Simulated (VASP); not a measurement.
Here is a VASP 6.6.1 calculation.

INCAR

```
SYSTEM = GeH2W8C8
PREC     = Accurate       ! precision mode
ENCUT    = 520            ! plane-wave cutoff, eV
EDIFF    = 1E-7           ! SCF threshold, eV
ISMEAR   = 0              ! smearing method
SIGMA    = 0.05           ! smearing width, eV
LREAL    = Auto         
LASPH    = .TRUE.         ! aspherical terms in the spheres
NELM     = 60             ! most SCF steps
ALGO     = Normal         ! electronic algorithm
ISIF     = 2              ! what is computed and relaxed
LWAVE    = .FALSE.        ! write WAVECAR
LCHARG   = .FALSE.        ! write CHGCAR
GGA      = PE             ! functional
NBANDS   = 95             ! bands
```

File KPOINTS:

```
regular mesh
0
G
  4 4 1
  0 0 0
```

Contents of POSCAR:

```
GeH2W8C8
1.0
    5.6955400000      0.0000000000      0.0000000000
   -2.8477700000      4.9324820000      0.0000000000
    0.0000000000      0.0000000000     16.1959050000
W C Ge H
8 8 1 2
Direct
    0.0000000000      0.0000000000      0.0617440000
   -0.0000811877      0.0019059861      0.2401565413
    0.0000000000      0.5000000000      0.0617440000
   -0.0017040664      0.5016909290      0.2378064659
    0.5000000000      0.0000000000      0.0617440000
    0.4999824999      0.0000032111      0.2411640544
    0.5000000000      0.5000000000      0.0617440000
    0.4980783524      0.5000665928      0.2401619347
    0.3335803130      0.1664000788      0.1446454105
    0.3323223796      0.1676972085      0.3123486030
    0.3340397718      0.6674108476      0.1445800370
    0.3285733476      0.6685744813      0.3178279940
    0.8325813002      0.1659503767      0.1445802912
    0.8314336034      0.1714371824      0.3178294706
    0.8325316571      0.6674539676      0.1436684638
    0.8319124153      0.6680733437      0.3102587967
    0.0661794150      0.4337741611      0.4032610548
    0.2055091194      0.2947815976      0.4479302488
   -0.0630959607      0.5629750475      0.4565402367
```

Potentials or basis: VASP PAW PBE potentials, release 64 (W_sv, C, Ge_d, H).

Command:

```console
$ cat potpaw_PBE.64/W_sv/POTCAR potpaw_PBE.64/C/POTCAR potpaw_PBE.64/Ge_d/POTCAR potpaw_PBE.64/H/POTCAR > POTCAR
$ mpirun -np 1 vasp_std > vasp.out
```

What does it give for the band gap on the k mesh?

Zero (bands 80 and 81 overlap by 1.07 eV).

Estimate the largest force.

0.224 eV/Å.

Forces on the atoms (eV/Å):
```
W   -0.021  0.110 -0.110
W   -0.003  0.003 -0.029
W    0.067 -0.039 -0.211
W    0.015 -0.008 -0.045
W    0.055 -0.032  0.166
W    0.018 -0.010 -0.025
W   -0.107 -0.037 -0.109
W   -0.005  0.002 -0.032
C    0.002 -0.001  0.013
C   -0.005  0.002  0.090
C    0.004  0.006  0.007
C   -0.013 -0.006  0.091
C   -0.003 -0.006  0.008
C   -0.001  0.013  0.091
C    0.000  0.000  0.009
C   -0.007  0.005  0.104
Ge   0.004 -0.001  0.017
H   -0.015  0.007 -0.014
H    0.014 -0.008 -0.023
```

Caveat: there is no dipole correction, which matters where the two faces differ; spin-orbit coupling is left out, which moves the levels of the heavy elements.

Run time: the PBE single point behind this (19 atoms in its input) took 34 min of wall time on one MPI rank of virtual AMD Turin. The host was shared with other jobs.
